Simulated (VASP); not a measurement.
Input of a VASP 6.6.1 run:

Contents of INCAR:

```
ALGO = Normal ; EDIFF = 1E-6
ENCUT = 520 ; GGA = PE
ISIF = 2 ; ISMEAR = 1
LASPH = True ; LCHARG = False
LREAL = False ; LWAVE = False
NBANDS = 19 ; NELM = 60
PREC = Accurate ; SIGMA = 0.1
```

KPOINTS

```
k-points
0
Gamma
  18 18 18
```

Contents of POSCAR:

```
Cr
1.0
    2.8479123140      0.0000000000      0.0000000000
    0.0000000000      2.8479123140      0.0000000000
    0.0000000000      0.0000000000      2.8479123140
Cr
2
Direct
    0.0000000000      0.0000000000      0.0000000000
    0.5000000000      0.5000000000      0.5000000000
```

Potentials or basis: VASP PAW PBE potentials, release 64 (Cr_pv).

Run with:

```bash
$ cat potpaw_PBE.64/Cr_pv/POTCAR > POTCAR
$ mpirun -np 1 vasp_std > vasp.out
```

Q: Predict the pressure.

A: -0.5 GPa.

Q: Estimate the band gap on the k mesh.

A: Zero (band 12 reaches 12.09 eV, above the bottom of band 13 at 10.57 eV).

Caveat: the run has no spin polarisation. Spin polarisation is off, so any magnetic state and its effect on volume and gap are missing.

Run time: the PBE single point behind this (2 atoms in its input) needed 25 s on one MPI rank of Intel Xeon 6975P-C (Granite Rapids). The host was shared with other jobs, which can slow a run.
